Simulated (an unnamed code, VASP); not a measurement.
# CdSe: VASP beside the unnamed code

The input POSCAR:

```
CdSe
1.0
    0.0000000000      3.0677809659      3.0677809659
    3.0677809659      0.0000000000      3.0677809659
    3.0677809659      3.0677809659      0.0000000000
Cd Se
1 1
Direct
    0.0000000000      0.0000000000      0.0000000000
    0.2500000000      0.2500000000      0.2500000000
```

INCAR.step1

```
ALGO = Normal
EDIFF = 1E-4
ENCUT = 520
GGA = PE
ISMEAR = -1
LASPH = T
LCHARG = F
LREAL = F
LWAVE = T
NBANDS = 16
NELM = 60
PREC = Accurate
SIGMA = 0.05
```

Contents of INCAR.step2:

```
ALGO = Normal
EDIFF = 1E-6
ENCUT = 520
ISIF = 2
ISMEAR = -1
ISTART = 1
LASPH = T
LCHARG = F
LMIXTAU = T
LREAL = F
LWAVE = F
METAGGA = R2SCAN
NBANDS = 16
NELM = 60
PREC = Accurate
SIGMA = 0.05
```

File KPOINTS:

```
k-points
0
Gamma
  6 6 6
```

Input for the unnamed code:

```yaml
crystal:
  lattice:
    - [0.0, 3.0677809659, 3.0677809659]
    - [3.0677809659, 0.0, 3.0677809659]
    - [3.0677809659, 3.0677809659, 0.0]
  atoms:
    - { symbol: Cd, position: [0.0, 0.0, 0.0] }
    - { symbol: Se, position: [0.25, 0.25, 0.25] }
kpoints:
  mp_grid: { grid: [6, 6, 6] }
hamiltonian:
  xc: r2scan
scf:
  occupations: { method: fermi_dirac, width: 0.05 }
  n_extra_bands: 4
output:
  forces: true
  stress: true
  eigenvalues: true
```

Alike in both runs: task single point; functional r2SCAN; k mesh 6 × 6 × 6; occupations fermi-dirac, width 0.05 eV; no spin polarisation.

|  | VASP | unnamed code |
| --- | --- | --- |
| version | VASP 6.6.1 | unnamed code |
| potentials or method | VASP PAW PBE potentials, release 64 (Cd, Se) | plane waves |
| plane-wave cutoff (eV) | 520 | 500 |
| valence electrons in the cell | 18 | 36 |

|  | VASP | unnamed code | unnamed code less VASP |
| --- | --- | --- | --- |
| pressure (GPa) | 0.2 | 0.0 | -0.24 |

VASP's potentials were made for PBE, not for r2SCAN. With one functional, cell and mesh, what is left measures potentials, basis and numerics. VASP's potentials hold 18 valence electrons a cell and the unnamed code's 36, so a difference there can come from the potentials and not from the codes.

Time and hardware:

|  | VASP | unnamed code |
| --- | --- | --- |
| wall time | not given | 13 s |
| run on | 1 core | 4 threads |
| processor | Intel Xeon Platinum 8488C (Sapphire Rapids) | not recorded |
| launch command | `mpirun -np 1 vasp_std > vasp.out` | `dft run input.yaml --threads 4 --pin off --max-ram 3686MiB --backend cpu --events-out ev --progress --plain --runs-dir out` |

Each time is that of a single run on a shared host, so it is rough. A run may also have computed things that aren't shown. The unnamed code was a development build.
